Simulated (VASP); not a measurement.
Wanted: the native input for a VASP 6.6.1 run.

```yaml
Task: single point
Functional: PBE
Potentials_or_basis: VASP PAW PBE potentials, release 64 (Fe)
Cutoff: 520 eV
k_mesh: 16 × 16 × 16
Occupations: methfessel-paxton, width 0.6 eV
Spin: no spin polarisation
Dipole_correction: no
Further_INCAR_settings: ALGO = Normal; EDIFF = 1e-06; NBANDS = 10
```

The structure of Fe lies in POSCAR:

```
Fe
1.0
   -1.3807996972      1.3807996972      1.3807996972
    1.3807996972     -1.3807996972      1.3807996972
    1.3807996972      1.3807996972     -1.3807996972
Fe
1
Direct
    0.0000000000      0.0000000000      0.0000000000
```

One way to write it, as run:

INCAR

```
SYSTEM = Fe
ALGO     = Normal         ! electronic algorithm
EDIFF    = 1E-6           ! SCF threshold, eV
ENCUT    = 520            ! plane-wave cutoff, eV
GGA      = PE             ! functional
ISIF     = 2              ! what is computed and relaxed
ISMEAR   = 1              ! smearing method
LASPH    = .True.         ! aspherical terms in the spheres
LCHARG   = .False.        ! write CHGCAR
LREAL    = .False.        ! projectors in reciprocal space
LWAVE    = .False.        ! write WAVECAR
NBANDS   = 10             ! bands
NELM     = 80             ! most SCF steps
PREC     = Accurate       ! precision mode
SIGMA    = 0.6            ! smearing width, eV
```

KPOINTS

```
k-points
0
Gamma
  16 16 16
  0 0 0
```

Potentials or basis: VASP PAW PBE potentials, release 64 (Fe).

Run with:

```sh
$ cat potpaw_PBE.64/Fe/POTCAR > POTCAR
$ mpirun -np 1 vasp_std > vasp.out
```

Results of the run:

```
Pressure               : -0.2 GPa
Band gap on the k mesh : zero (band 4 reaches 7.73 eV, above the bottom of band 5 at 5.70 eV)
```

Caveat: the run has no spin polarisation.

It took 7.8 s on 1 thread of Intel(R) Xeon(R) Platinum 8488C (Sapphire Rapids) (shared host), peak memory 0.13 GiB.
